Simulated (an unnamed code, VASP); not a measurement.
One calculation of Ga4AsN3, two programs

```xyz
8
Lattice="4.8003 0.0000 0.0000 0.0000 4.8003 0.0000 0.0000 0.0000 4.8003" Properties=species:S:1:pos:R:3 pbc="T T T"
N     2.4001    0.0000    0.0000
N     0.0000    2.4001    0.0000
N     0.0000    0.0000    2.4001
Ga    1.0896    3.7107    3.7107
Ga    3.7107    1.0896    3.7107
Ga    3.7107    3.7107    1.0896
Ga    1.0896    1.0896    1.0896
As    2.4001    2.4001    2.4001
```

Alike in both runs: task single point; functional r2SCAN; k mesh 6 × 6 × 6; occupations fermi-dirac, width 0.02 eV; no spin polarisation.

|  | VASP | unnamed code |
| --- | --- | --- |
| version | VASP 6.6.1 | unnamed code |
| potentials or method | VASP PAW PBE potentials, release 64 (N, Ga_d, As) | plane waves, PAW |
| plane-wave cutoff (eV) | 520 | 500 |
| valence electrons in the cell | 72 | 82 |

```csv
,VASP,unnamed code,unnamed code less VASP
pressure (GPa),0.6,0.0,-0.65
rms of the force components (eV/Å),0.010,0.000,-0.0091
```

VASP's potentials were made for PBE, not for r2SCAN. VASP's potentials hold 72 valence electrons a cell and the unnamed code's 82, so a difference there can come from the potentials and not from the codes.

Time and hardware:

|  | VASP | unnamed code |
| --- | --- | --- |
| wall time | not given | 5.1 s |
| run on | 1 core | 4 threads |
| processor | AMD EPYC 9R45 (Zen 5) | Intel Xeon Platinum 8488C (Sapphire Rapids) |
| launch command | `mpirun -np 1 vasp_std > vasp.out` | `dft run input.yaml --threads 4 --pin off --max-ram 6451MiB --backend cpu --events-out ev --progress --plain --runs-dir out` |

Each run was timed once on a shared host, so it is rough. A run may also have computed things that aren't shown. The unnamed code was a development build.
